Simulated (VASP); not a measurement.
# Rh3O4 (Fd-3m) in VASP: single point with r2SCAN

Aim: the single point of Rh3O4 with r2SCAN.

Program: VASP 6.6.1. These are calculated values, not measurements. Logs are shortened: lines on timing, memory, paths and dates and some standing lists are left out, and cuts for length are marked.

### 1 The cell of the first run

The structure is cubic, space group Fd-3m (No. 227). The conventional cell has a = 8.436 Å, b = 8.436 Å, c = 8.436 Å, α = 90.00°, β = 90.00°, γ = 90.00°. Rh (site symmetry -43m) has 4 O at 1.99 Å within 2.6 Å. Within 2.7 Å of Rh (site symmetry -3m) lie 6 O at 2.02 Å. Within 2.6 Å of O (site symmetry 3m) lie 4 Rh at 1.99 to 2.02 Å.

### 2 Single point, r2SCAN

POSCAR reads:

```
Rh3O4
1.0
    0.0000000000      4.2181686900      4.2181686900
    4.2181686900      0.0000000000      4.2181686900
    4.2181686900      4.2181686900      0.0000000000
Rh O
6 8
Direct
    0.1250000000      0.1250000000      0.1250000000
    0.8750000000      0.8750000000      0.8750000000
    0.5000000000      0.5000000000      0.5000000000
    0.0000000000      0.5000000000      0.5000000000
    0.5000000000      0.5000000000      0.0000000000
    0.5000000000      0.0000000000      0.5000000000
    0.2610000000      0.2610000000      0.2610000000
    0.2830000000      0.7390000000      0.7390000000
    0.2610000000      0.2610000000      0.7170000000
    0.7390000000      0.2830000000      0.7390000000
    0.7170000000      0.2610000000      0.2610000000
    0.7390000000      0.7390000000      0.7390000000
    0.2610000000      0.7170000000      0.2610000000
    0.7390000000      0.7390000000      0.2830000000
```

INCAR.step1 reads:

```
  PREC = Accurate
  ENCUT = 520
  ISMEAR = -1
  SIGMA = 0.0597
  LREAL = F
  LASPH = T
  NELM = 100
  NBANDS = 82
  GGA = PE
  ALGO = Normal
  EDIFF = 1E-4
  LWAVE = T
  LCHARG = F
```

INCAR.step2 reads:

```
  PREC = Accurate
  ENCUT = 520
  EDIFF = 1E-7
  ISMEAR = -1
  SIGMA = 0.0597
  LREAL = F
  LASPH = T
  NELM = 100
  ALGO = Normal
  ISIF = 2
  LWAVE = F
  LCHARG = F
  METAGGA = R2SCAN
  LMIXTAU = T
  NBANDS = 82
  ISTART = 1
```

KPOINTS reads:

```
Automatic mesh
0
Gamma
  7 7 7
```

Potentials or basis: VASP PAW PBE potentials, release 64 (Rh_pv, O).

On the command line:

```sh
$ cat potpaw_PBE.64/Rh_pv/POTCAR potpaw_PBE.64/O/POTCAR > POTCAR
$ cp INCAR.step1 INCAR
$ mpirun -np 1 vasp_std > vasp.out
$ cp INCAR.step2 INCAR
$ mpirun -np 1 vasp_std > vasp.out
```

OUTCAR:

```text
PREC = Accurate
   ENCUT = 520
   EDIFF = 1E-7
   ISMEAR = -1
   LREAL = F
   LASPH = T
   NELM = 100
   ISIF = 2
   METAGGA = R2SCAN
   ISTART = 1

 ion  position               nearest neighbor table
   1  0.125  0.125  0.125-   9 1.99  11 1.99  13 1.99   7 1.99
   2  0.875  0.875  0.875-   8 1.99  10 1.99  14 1.99  12 1.99
   3  0.500  0.500  0.500-   9 2.02  14 2.02  10 2.02  11 2.02  13 2.02   8 2.02   4 2.98   5 2.98
                             6 2.98   5 2.98   6 2.98   4 2.98
   4  0.000  0.500  0.500-   7 2.02  12 2.02  10 2.02   9 2.02  13 2.02  14 2.02   3 2.98   5 2.98
                             6 2.98   3 2.98   5 2.98   6 2.98
   5  0.500  0.500  0.000-   7 2.02  12 2.02  10 2.02  11 2.02   8 2.02  13 2.02   3 2.98   3 2.98
                             4 2.98   6 2.98   6 2.98   4 2.98
   6  0.500  0.000  0.500-   7 2.02  12 2.02   9 2.02  11 2.02   8 2.02  14 2.02   3 2.98   5 2.98
                             3 2.98   4 2.98   5 2.98   4 2.98
   7  0.261  0.261  0.261-   1 1.99   4 2.02   5 2.02   6 2.02
   8  0.283  0.739  0.739-   2 1.99   3 2.02   5 2.02   6 2.02
   9  0.261  0.261  0.717-   1 1.99   3 2.02   4 2.02   6 2.02
  10  0.739  0.283  0.739-   2 1.99   3 2.02   4 2.02   5 2.02
  11  0.717  0.261  0.261-   1 1.99   3 2.02   5 2.02   6 2.02
  12  0.739  0.739  0.739-   2 1.99   4 2.02   5 2.02   6 2.02
  13  0.261  0.717  0.261-   1 1.99   3 2.02   4 2.02   5 2.02
  14  0.739  0.739  0.283-   2 1.99   3 2.02   4 2.02   6 2.02

  LATTYP: Found a face centered cubic cell.
 ALAT       =     8.4363373800

  Lattice vectors:

 A1 = (   0.0000000000,   4.2181686900,   4.2181686900)
 A2 = (   4.2181686900,   0.0000000000,   4.2181686900)
 A3 = (   4.2181686900,   4.2181686900,   0.0000000000)

Analysis of symmetry for initial positions (statically):
=====================================================================
 Subroutine PRICEL returns:
 Original cell was already a primitive cell.

 Routine SETGRP: Setting up the symmetry group for a
 face centered cubic supercell.

 Subroutine GETGRP returns: Found 48 space group operations
 (whereof 12 operations were pure point group operations)
 out of a pool of 48 trial point group operations.

The static configuration has the point symmetry D_3d.
 The point group associated with its full space group is O_h .

Analysis of symmetry for dynamics (positions and initial velocities):
=====================================================================
 Subroutine PRICEL returns:
 Original cell was already a primitive cell.

 Routine SETGRP: Setting up the symmetry group for a
 face centered cubic supercell.

 Subroutine GETGRP returns: Found 48 space group operations
 (whereof 12 operations were pure point group operations)
 out of a pool of 48 trial point group operations.

The dynamic configuration has the point symmetry D_3d.
 The point group associated with its full space group is O_h .

 Subroutine INISYM returns: Found 48 space group operations
 (whereof 12 operations are pure point group operations),
 and found     1 'primitive' translations

----------------------------------------------------------------------------------------

                                     Primitive cell

  volume of cell :     150.1073

  direct lattice vectors                    reciprocal lattice vectors
     0.000000000  4.218168690  4.218168690    -0.118534852  0.118534852  0.118534852
     4.218168690  0.000000000  4.218168690     0.118534852 -0.118534852  0.118534852
     4.218168690  4.218168690  0.000000000     0.118534852  0.118534852 -0.118534852

  length of vectors
     5.965391370  5.965391370  5.965391370     0.205308386  0.205308386  0.205308386

  position of ions in fractional coordinates (direct lattice)
     0.125000000  0.125000000  0.125000000
     0.875000000  0.875000000  0.875000000
     0.500000000  0.500000000  0.500000000
     0.000000000  0.500000000  0.500000000
     0.500000000  0.500000000  0.000000000
     0.500000000  0.000000000  0.500000000
     0.261000000  0.261000000  0.261000000
[... 27 lines left out ...]
 KPOINTS: Automatic mesh

Automatic generation of k-mesh.
 Grid dimensions read from file:
 generate k-points for:    7    7    7

 Generating k-lattice:

  Cartesian coordinates                     Fractional coordinates (reciprocal lattice)
    -0.016933550  0.016933550  0.016933550     0.142857143  0.000000000  0.000000000
     0.016933550 -0.016933550  0.016933550     0.000000000  0.142857143  0.000000000
     0.016933550  0.016933550 -0.016933550     0.000000000  0.000000000  0.142857143

  Length of vectors
     0.029329769  0.029329769  0.029329769

  Shift w.r.t. Gamma in fractional coordinates (k-lattice)
     0.000000000  0.000000000  0.000000000

 Subroutine IBZKPT returns following result:
 ===========================================

 Found     20 irreducible k-points:

 Following reciprocal coordinates:
            Coordinates               Weight
  0.000000  0.000000  0.000000      1.000000
  0.142857  0.000000  0.000000      8.000000
  0.285714  0.000000  0.000000      8.000000
  0.428571  0.000000  0.000000      8.000000
  0.142857  0.142857  0.000000      6.000000
  0.285714  0.142857  0.000000     24.000000
[... 12 lines left out ...]
 -0.428571  0.428571  0.142857     24.000000
 -0.285714  0.428571  0.142857     24.000000
   k-points           NKPTS =     20   k-points in BZ     NKDIM =     20   number of bands    NBANDS=     82
   number of dos      NEDOS =    301   number of ions     NIONS =     14
   total plane-waves  NPLWV = 110592
   dimension x,y,z NGX =    48 NGY =   48 NGZ =   48
   dimension x,y,z NGXF=    96 NGYF=   96 NGZF=   96
   ions per type =               6   8
   NGX,Y,Z   is equivalent  to a cutoff of  13.38, 13.38, 13.38 a.u.
   NGXF,Y,Z  is equivalent  to a cutoff of  26.75, 26.75, 26.75 a.u.
 SYSTEM =  unknown system
   PREC   = accura    normal or accurate (medium, high low for compatibility)
   ISTART =      1    job   : 0-new  1-cont  2-samecut
   ICHARG =      0    charge: 1-file 2-atom 10-const
   ISPIN  =      1    spin polarized calculation?
   LNONCOLLINEAR =      F non collinear calculations
   LSORBIT =      F    spin-orbit coupling
   LASPH  =      T    aspherical Exc in radial PAW
   ENCUT  =  520.0 eV  38.22 Ry    6.18 a.u.  11.09 11.09 11.09*2*pi/ulx,y,z
   NELM   =    100;   NELMIN=  2; NELMDL=  0     # of ELM steps
   EDIFF  = 0.1E-06   stopping-criterion for ELM
   LREAL  =      F    real-space projection
   EDIFFG = 0.1E-05   stopping-criterion for IOM
   NSW    =      0    number of steps for IOM
   IBRION =     -1    ionic relax: 0-MD 1-quasi-New 2-CG
   NFREE  =      0    steps in history (QN), initial steepest desc. (CG)
   ISIF   =      2    stress and relaxation
   ISYM   =      2    0-nonsym 1-usesym 2-fastsym
   POTIM  = 0.5000    time-step for ionic-motion
   TEBEG  =    0.0;   TEEND  =   0.0 temperature during run
   PSTRESS=    0.0 pullay stress
   NELECT =     138.0000    total number of electrons
   NUPDOWN=      -1.0000    fix difference up-down
   EMIN   =  10.00;   EMAX   =-10.00  energy-range for DOS
   EFERMI =   0.00;   METHOD = LEGACY
   ISMEAR =    -1;   SIGMA  =   0.06  broadening in eV -4-tet -1-fermi 0-gaus
   EFERMI_NEDOS =   21; number of points for ismear=-14 and -15
   IALGO  =     38    algorithm
   IMIX   =      4    mixing-type and parameters
     AMIX     =   0.40;   BMIX     =  1.00
     AMIX_MAG =   1.60;   BMIX_MAG =  1.00
  volume/ion in A,a.u.               =      10.72        72.36
  Fermi-wavevector in a.u.,A,eV,Ry     =   1.591844  3.008150 34.476731  2.533968
  Thomas-Fermi vector in A             =   2.690322
   LORBIT       =      0    0 simple, 1 ext, 2 COOP (PROOUT), +10 PAW based schemes
   METAGGA = R2SCAN    functional components
   LHFCALC =     F    Hartree Fock is set to
   AEXX    =    0.0000 exact exchange contribution
   IVDW    =     0    specifies the selected vdW correction
   LEPSILON=     F    determine dielectric tensor
   LRPA    =     F    only Hartree local field effects (RPA)
 non-spin polarized calculation
  energy-cutoff  :      520.00
  volume of cell :      150.11
 maximum number of plane-waves:      4067
 NGX is ok and might be reduce to    48

 number of electron     138.0000006 magnetization

 Free energy of the ion-electron system (eV)
  ---------------------------------------------------
  ext. energy  EPLUGINS =         0.00000000
  ---------------------------------------------------
  free energy    TOTEN  =      -200.47699884 eV

  energy without entropy =     -200.35676316  energy(sigma->0) =     -200.41688100

 E-fermi :   8.5162     XC(G=0): -13.3274

 val. band max:        8.5135676690   @ k =  -0.4286   0.4286   0.1429
 cond. band min:       8.5190981988   @ k =  -0.2857   0.2857   0.0000
 fundamental gap:      0.0055305299
 Fermi energy:         8.5161667374

 k-point     1 :       0.0000    0.0000    0.0000
  band No.  band energies     occupation
      1     -40.5447      2.00000
      2     -40.3541      2.00000
      3     -40.3541      2.00000
      4     -40.3541      2.00000
      5     -40.2354      2.00000
      6     -40.2354      2.00000
[... 1669 lines left out ...]
     80      10.8657      0.00000
     81      14.2929      0.00000
 [bands above 81 left out]

------------------------ aborting loop because EDIFF is reached ----------------------------------------

  FORCE on cell =-STRESS in cart. coord.  units (eV):
  Direction    XX          YY          ZZ          XY          YZ          ZX
  --------------------------------------------------------------------------------------
  -------------------------------------------------------------------------------------
  Total       16.0296537     16.0296537     16.0296537      0.0000000      0.0000000      0.0000000
  in kB      171.0932581    171.0932581    171.0932581      0.0000000      0.0000000      0.0000000
  external PRESSURE =     171.0932581 kB  Pullay stress =       0.0000000 kB

 VOLUME and BASIS-vectors are now :
 -----------------------------------------------------------------------------
  energy-cutoff  :      520.00
  volume of cell :      150.11
      direct lattice vectors                 reciprocal lattice vectors
     0.000000000  4.218168690  4.218168690    -0.118534852  0.118534852  0.118534852
     4.218168690  0.000000000  4.218168690     0.118534852 -0.118534852  0.118534852
     4.218168690  4.218168690  0.000000000     0.118534852  0.118534852 -0.118534852

 POSITION                                       TOTAL-FORCE (eV/Angst)
 -----------------------------------------------------------------------------------
      1.05454      1.05454      1.05454         0.000000      0.000000     -0.000000
      7.38180      7.38180      7.38180         0.000000      0.000000      0.000000
      4.21817      4.21817      4.21817         0.000000      0.000000      0.000000
      4.21817      2.10908      2.10908         0.000000      0.000000      0.000000
      2.10908      2.10908      4.21817         0.000000      0.000000      0.000000
      2.10908      4.21817      2.10908         0.000000      0.000000      0.000000
      2.20188      2.20188      2.20188         0.287309      0.287309      0.287309
      6.23445      4.31097      4.31097        -0.287309      0.287309      0.287309
      4.12537      4.12537      2.20188        -0.287309     -0.287309      0.287309
      4.31097      6.23445      4.31097         0.287309     -0.287309      0.287309
      2.20188      4.12537      4.12537         0.287309     -0.287309     -0.287309
      6.23445      6.23445      6.23445        -0.287309     -0.287309     -0.287309
      4.12537      2.20188      4.12537        -0.287309      0.287309     -0.287309
      4.31097      4.31097      6.23445         0.287309      0.287309     -0.287309
 -----------------------------------------------------------------------------------
    total drift:                                0.000000      0.000000      0.000000

  FREE ENERGIE OF THE ION-ELECTRON SYSTEM (eV)
  ---------------------------------------------------
  free  energy   TOTEN  =      -200.4769988412 eV

  energy  without entropy=     -200.3567631614  energy(sigma->0) =     -200.41688100
```

It took 28 min on 1 thread of Intel Xeon Platinum 8259CL at 2.50GHz (Skylake/Cascade Lake), shared host; peak memory 0.45 GiB.

Results:

```
Free energy            : -200.4770 eV
Pressure               : 17.1 GPa
Largest force          : 0.498 eV/Å
Band gap on the k mesh : zero (bands 69 and 70 overlap by 0.05 eV)
```

Forces on the atoms (eV/Å):
```
Rh   0.000  0.000  0.000
Rh   0.000  0.000  0.000
Rh   0.000  0.000  0.000
Rh   0.000  0.000  0.000
Rh   0.000  0.000  0.000
Rh   0.000  0.000  0.000
O    0.287  0.287  0.287
O   -0.287  0.287  0.287
O   -0.287 -0.287  0.287
O    0.287 -0.287  0.287
O    0.287 -0.287 -0.287
O   -0.287 -0.287 -0.287
O   -0.287  0.287 -0.287
O    0.287  0.287 -0.287
```

Caveat: the cell stands under pressure; the PAW data sets were made with another functional, which shifts forces and pressure a little.
